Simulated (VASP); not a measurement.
# Pb in VASP: single point with LDA

Aim: the single point of Pb with LDA.

All numbers are computed with VASP 6.6.1; they aren't measurements. Logs are shortened: lines on timing, memory, paths and dates and some standing lists are left out, and cuts for length are marked.

**1. The cell of the first run**

The typed cell holds 4 atoms: a = 3.725 Å, b = 3.725 Å, c = 10.264 Å, α = 90.00°, β = 90.00°, γ = 119.97°.

**2. Single point, LDA**

Contents of INCAR:

```
ALGO = Normal
EDIFF = 1E-6
ENCUT = 520
ISIF = 2
ISMEAR = 0
LASPH = T
LCHARG = F
LREAL = F
LWAVE = F
NBANDS = 36
NELM = 80
PREC = Accurate
SIGMA = 0.1
```

Contents of KPOINTS:

```
k-points
0
Gamma
  6 6 2
```

Contents of POSCAR:

```
Pb
1.0
    1.8633150468     -3.2255708329      0.0000000000
    1.8633150468      3.2255708329      0.0000000000
    0.0000000000      0.0000000000     10.2635629507
Pb
4
Direct
    0.0833017589      0.9166982411      0.7500092796
    0.5833017589      0.4166982411      0.2499907204
    0.9166982411      0.0833017589      0.2499907204
    0.4166982411      0.5833017589      0.7500092796
```

Potentials or basis: VASP PAW LDA potentials, release 64 (Pb_d).

Command:

```sh
cat potpaw_LDA.64/Pb_d/POTCAR > POTCAR
mpirun -np 1 vasp_std > vasp.out
```

OUTCAR:

```text
EDIFF = 1E-6
   ENCUT = 520
   ISIF = 2
   ISMEAR = 0
   LASPH = T
   LREAL = F
   NELM = 80
   PREC = Accurate

 ion  position               nearest neighbor table
   1  0.083  0.917  0.750-   4 2.15   4 2.15   4 2.15
   2  0.583  0.417  0.250-   3 2.15   3 2.15   3 2.15
   3  0.917  0.083  0.250-   2 2.15   2 2.15   2 2.15
   4  0.417  0.583  0.750-   1 2.15   1 2.15   1 2.15

  LATTYP: Found a base centered orthorhombic cell.
 ALAT       =     3.7266300936
 B/A-ratio  =     1.7310925699
 C/A-ratio  =     2.7541136879

  Lattice vectors:

 A1 = (   1.8633150468,  -3.2255708329,   0.0000000000)
 A2 = (   1.8633150468,   3.2255708329,   0.0000000000)
 A3 = (   0.0000000000,   0.0000000000,  10.2635629507)

Analysis of symmetry for initial positions (statically):
=====================================================================
 Subroutine PRICEL returns:
 Original cell was already a primitive cell.

 Routine SETGRP: Setting up the symmetry group for a
 base centered orthorhombic supercell.

 Subroutine GETGRP returns: Found  8 space group operations
 (whereof  4 operations were pure point group operations)
 out of a pool of  8 trial point group operations.

The static configuration has the point symmetry C_2h.
 The point group associated with its full space group is D_2h.

Analysis of symmetry for dynamics (positions and initial velocities):
=====================================================================
 Subroutine PRICEL returns:
 Original cell was already a primitive cell.

 Routine SETGRP: Setting up the symmetry group for a
 base centered orthorhombic supercell.

 Subroutine GETGRP returns: Found  8 space group operations
 (whereof  4 operations were pure point group operations)
 out of a pool of  8 trial point group operations.

The dynamic configuration has the point symmetry C_2h.
 The point group associated with its full space group is D_2h.

 Subroutine INISYM returns: Found  8 space group operations
 (whereof  4 operations are pure point group operations),
 and found     1 'primitive' translations

----------------------------------------------------------------------------------------

                                     Primitive cell

  volume of cell :     123.3733

  direct lattice vectors                    reciprocal lattice vectors
     1.863315047 -3.225570833  0.000000000     0.268338948 -0.155011322  0.000000000
     1.863315047  3.225570833  0.000000000     0.268338948  0.155011322  0.000000000
     0.000000000  0.000000000 10.263562951     0.000000000  0.000000000  0.097432052

  length of vectors
     3.725083913  3.725083913 10.263562951     0.309894016  0.309894016  0.097432052

  position of ions in fractional coordinates (direct lattice)
     0.083301759  0.916698241  0.750009280
     0.583301759  0.416698241  0.249990720
     0.916698241  0.083301759  0.249990720
     0.416698241  0.583301759  0.750009280

  ion indices of the primitive-cell ions
   primitive index   ion index
                 1           1
                 2           2
                 3           3
                 4           4

----------------------------------------------------------------------------------------

 KPOINTS: k-points

Automatic generation of k-mesh.
 Grid dimensions read from file:
 generate k-points for:    6    6    2

 Generating k-lattice:

  Cartesian coordinates                     Fractional coordinates (reciprocal lattice)
     0.044723158 -0.025835220  0.000000000     0.166666667  0.000000000  0.000000000
     0.044723158  0.025835220  0.000000000     0.000000000  0.166666667  0.000000000
     0.000000000  0.000000000  0.048716026     0.000000000  0.000000000  0.500000000

  Length of vectors
     0.051649003  0.051649003  0.048716026

  Shift w.r.t. Gamma in fractional coordinates (k-lattice)
     0.000000000  0.000000000  0.000000000

 Subroutine IBZKPT returns following result:
 ===========================================

 Found     26 irreducible k-points:

 Following reciprocal coordinates:
            Coordinates               Weight
  0.000000  0.000000  0.000000      1.000000
  0.166667 -0.000000  0.000000      4.000000
  0.333333 -0.000000  0.000000      4.000000
  0.500000 -0.000000  0.000000      2.000000
  0.166667  0.166667  0.000000      2.000000
  0.333333  0.166667  0.000000      4.000000
[... 16 lines left out ...]
  0.333333  0.333333  0.500000      2.000000
  0.500000  0.333333  0.500000      4.000000
 [... further k-points ...]
   k-points           NKPTS =     26   k-points in BZ     NKDIM =     26   number of bands    NBANDS=     36
   number of dos      NEDOS =    301   number of ions     NIONS =      4
   total plane-waves  NPLWV =  62720
   dimension x,y,z NGX =    28 NGY =   28 NGZ =   80
   dimension x,y,z NGXF=    56 NGYF=   56 NGZF=  160
   ions per type =               4
   NGX,Y,Z   is equivalent  to a cutoff of  12.50, 12.50, 12.96 a.u.
   NGXF,Y,Z  is equivalent  to a cutoff of  24.99, 24.99, 25.92 a.u.
 SYSTEM =  unknown system
   PREC   = accura    normal or accurate (medium, high low for compatibility)
   ISTART =      0    job   : 0-new  1-cont  2-samecut
   ICHARG =      2    charge: 1-file 2-atom 10-const
   ISPIN  =      1    spin polarized calculation?
   LNONCOLLINEAR =      F non collinear calculations
   LSORBIT =      F    spin-orbit coupling
   LASPH  =      T    aspherical Exc in radial PAW
   ENCUT  =  520.0 eV  38.22 Ry    6.18 a.u.   6.93  6.93 19.08*2*pi/ulx,y,z
   NELM   =     80;   NELMIN=  2; NELMDL= -5     # of ELM steps
   EDIFF  = 0.1E-05   stopping-criterion for ELM
   LREAL  =      F    real-space projection
   EDIFFG = 0.1E-04   stopping-criterion for IOM
   NSW    =      0    number of steps for IOM
   IBRION =     -1    ionic relax: 0-MD 1-quasi-New 2-CG
   NFREE  =      0    steps in history (QN), initial steepest desc. (CG)
   ISIF   =      2    stress and relaxation
   ISYM   =      2    0-nonsym 1-usesym 2-fastsym
   POTIM  = 0.5000    time-step for ionic-motion
   TEBEG  =    0.0;   TEEND  =   0.0 temperature during run
   PSTRESS=    0.0 pullay stress
   NELECT =      56.0000    total number of electrons
   NUPDOWN=      -1.0000    fix difference up-down
   EMIN   =  10.00;   EMAX   =-10.00  energy-range for DOS
   EFERMI =   0.00;   METHOD = LEGACY
   ISMEAR =     0;   SIGMA  =   0.10  broadening in eV -4-tet -1-fermi 0-gaus
   EFERMI_NEDOS =   21; number of points for ismear=-14 and -15
   IALGO  =     38    algorithm
   IMIX   =      4    mixing-type and parameters
     AMIX     =   0.40;   BMIX     =  1.00
     AMIX_MAG =   1.60;   BMIX_MAG =  1.00
  volume/ion in A,a.u.               =      30.84       208.14
  Fermi-wavevector in a.u.,A,eV,Ry     =   1.258144  2.377548 21.537035  1.582927
  Thomas-Fermi vector in A             =   2.391769
   LORBIT       =      0    0 simple, 1 ext, 2 COOP (PROOUT), +10 PAW based schemes
   GGA     = CA    functional components
   LHFCALC =     F    Hartree Fock is set to
   AEXX    =    0.0000 exact exchange contribution
   IVDW    =     0    specifies the selected vdW correction
   LEPSILON=     F    determine dielectric tensor
   LRPA    =     F    only Hartree local field effects (RPA)
 non-spin polarized calculation
 Gauss-broadening in eV      SIGMA  =   0.10
  energy-cutoff  :      520.00
  volume of cell :      123.37
 maximum number of plane-waves:      3334
   NGX = 13   NGY = 13   NGZ = 39

 number of electron      55.9999999 magnetization

 Free energy of the ion-electron system (eV)
  ---------------------------------------------------
  ext. energy  EPLUGINS =         0.00000000
  ---------------------------------------------------
  free energy    TOTEN  =        10.58774455 eV

  energy without entropy =       10.58965737  energy(sigma->0) =       10.58870096

 E-fermi :   7.7120     XC(G=0):  -9.4183

 val. band max:        7.7026309152   @ k =   0.3333   0.3333   0.0000
 cond. band min:       8.0928008317   @ k =   0.5000  -0.0000   0.5000
 fundamental gap:      0.3901699166
 Fermi energy:         7.7120470573

 k-point     1 :       0.0000    0.0000    0.0000
  band No.  band energies     occupation
      1     -14.7073      2.00000
      2     -14.7073      2.00000
      3     -13.6951      2.00000
      4     -13.6951      2.00000
      5     -13.6880      2.00000
      6     -13.6879      2.00000
[... 28 lines left out ...]
     35      13.6058      0.00000
     36      13.6744      0.00000

 k-point     2 :       0.1667   -0.0000    0.0000
  band No.  band energies     occupation
      1     -14.7618      2.00000
      2     -14.7618      2.00000
      3     -14.2667      2.00000
      4     -14.2666      2.00000
      5     -14.1106      2.00000
      6     -14.1105      2.00000
[... 28 lines left out ...]
     35      13.6719      0.00000
     36      13.7942      0.00000

 k-point     3 :       0.3333   -0.0000    0.0000
  band No.  band energies     occupation
      1     -15.2141      2.00000
      2     -15.2141      2.00000
      3     -14.8943      2.00000
      4     -14.8943      2.00000
      5     -14.1288      2.00000
      6     -14.1287      2.00000
[... 28 lines left out ...]
     35      14.0130      0.00000
     36      14.2843      0.00000

 k-point     4 :       0.5000   -0.0000    0.0000
  band No.  band energies     occupation
      1     -15.4536      2.00000
      2     -15.4536      2.00000
      3     -15.1233      2.00000
      4     -15.1233      2.00000
      5     -14.0417      2.00000
      6     -14.0417      2.00000
[... 28 lines left out ...]
     35      13.3530      0.00000
     36      13.3530      0.00000

 k-point     5 :       0.1667    0.1667    0.0000
  band No.  band energies     occupation
      1     -15.2125      2.00000
      2     -15.2125      2.00000
      3     -14.4934      2.00000
      4     -14.4933      2.00000
      5     -14.3008      2.00000
      6     -14.3007      2.00000
[... 655 lines left out ...]
 k-point    22 :      -0.1667    0.1667    0.5000
  band No.  band energies     occupation
      1     -14.7601      2.00000
      2     -14.7601      2.00000
      3     -14.2627      2.00000
      4     -14.2627      2.00000
      5     -14.1147      2.00000
      6     -14.1147      2.00000
[... 28 lines left out ...]
     35      13.6612      0.00000
     36      13.6612      0.00000

 k-point    23 :       0.3333    0.3333    0.5000
  band No.  band energies     occupation
      1     -15.8944      2.00000
      2     -15.8944      2.00000
      3     -14.4302      2.00000
      4     -14.4302      2.00000
      5     -14.4259      2.00000
      6     -14.4259      2.00000
[... 28 lines left out ...]
     35      14.2564      0.00000
     36      14.2565      0.00000

 k-point    24 :       0.5000    0.3333    0.5000
  band No.  band energies     occupation
      1     -15.6693      2.00000
      2     -15.6693      2.00000
      3     -14.7371      2.00000
      4     -14.7371      2.00000
      5     -14.1921      2.00000
      6     -14.1921      2.00000
[... 28 lines left out ...]
     35      13.0192      0.00000
     36      13.0192      0.00000

 [... further k-points ...]
[... 5 lines left out ...]
  --------------------------------------------------------------------------------------
  -------------------------------------------------------------------------------------
  Total      123.1944224    123.1781620     -0.9154763      0.0000000      0.0000000      0.0000000
  in kB     1599.8549440   1599.6437790    -11.8887631      0.0000000      0.0000000      0.0000000
  external PRESSURE =    1062.5366533 kB  Pullay stress =       0.0000000 kB

 VOLUME and BASIS-vectors are now :
 -----------------------------------------------------------------------------
  energy-cutoff  :      520.00
  volume of cell :      123.37
      direct lattice vectors                 reciprocal lattice vectors
     1.863315047 -3.225570833  0.000000000     0.268338948 -0.155011322  0.000000000
     1.863315047  3.225570833  0.000000000     0.268338948  0.155011322  0.000000000
     0.000000000  0.000000000 10.263562951     0.000000000  0.000000000  0.097432052

 POSITION                                       TOTAL-FORCE (eV/Angst)
 -----------------------------------------------------------------------------------
      1.86332      2.68818      7.69777         0.000000     -0.024278      0.000028
      1.86332     -0.53739      2.56580         0.000000     -0.024278     -0.000028
      1.86332     -2.68818      2.56580         0.000000      0.024278     -0.000028
      1.86332      0.53739      7.69777         0.000000      0.024278      0.000028
 -----------------------------------------------------------------------------------
    total drift:                                0.000000     -0.000000      0.000000

  FREE ENERGIE OF THE ION-ELECTRON SYSTEM (eV)
  ---------------------------------------------------
  free  energy   TOTEN  =        10.5877445450 eV

  energy  without entropy=       10.5896573676  energy(sigma->0) =       10.58870096
```

Run time: 65 s. Hardware: 1 thread of Intel Xeon 6975P-C (Granite Rapids), shared host; peak memory 0.23 GiB.

Results:

| Quantity | Value |
| --- | --- |
| Free energy | 10.5877 eV |
| Pressure | 106.3 GPa |
| Largest force | 0.024 eV/Å |
| Band gap on the k mesh | zero (bands 28 and 29 overlap by 1.46 eV) |

Forces on the atoms (eV/Å):
```
Pb   0.000 -0.024  0.000
Pb   0.000 -0.024  0.000
Pb   0.000  0.024  0.000
Pb   0.000  0.024  0.000
```

Caveat: the stress differs along the axes, from -1 to 160 GPa; spin-orbit coupling is left out, which moves the levels of the heavy elements.

The gap in the log of VASP goes by the Fermi energy; the results here count the filled bands.